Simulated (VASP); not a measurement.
Here is a VASP 6.6.1 calculation.

Contents of INCAR:

```
PREC     = Accurate       # precision mode
ENCUT    = 520            # plane-wave cutoff, eV
EDIFF    = 1E-6           # SCF threshold, eV
ISMEAR   = -1             # smearing method
SIGMA    = 0.1            # smearing width, eV
LREAL    = False          # projectors in reciprocal space
LASPH    = True           # aspherical terms in the spheres
NELM     = 80             # most SCF steps
ALGO     = Normal         # electronic algorithm
ISIF     = 2              # what is computed and relaxed
LWAVE    = False          # write WAVECAR
LCHARG   = False          # write CHGCAR
NBANDS   = 10             # bands
```

Contents of KPOINTS:

```
regular mesh
0
Gamma
  18 18 18
```

Contents of POSCAR:

```
Co
1.0
   -1.3311050095      1.3311050095      1.3311050095
    1.3311050095     -1.3311050095      1.3311050095
    1.3311050095      1.3311050095     -1.3311050095
Co
1
Direct
    0.0000000000      0.0000000000      0.0000000000
```

Potentials or basis: VASP PAW LDA potentials, release 64 (Co).

Launch:

```sh
$ cat potpaw_LDA.64/Co/POTCAR > POTCAR
$ mpirun -np 1 vasp_std > vasp.out
```

Estimate the pressure.

12.1 GPa.

What does it give for the band gap on the k mesh?

Zero (an odd number of electrons rules out a gap without spin polarisation).

Caveat: the cell stands under pressure; the run has no spin polarisation. Spin polarisation is off, so any magnetic state and its effect on volume and gap are missing.

Cost: the LDA single point behind this took 27 s of wall time on one MPI rank of AMD EPYC 7R13. The host was shared with other jobs, which can slow a run.
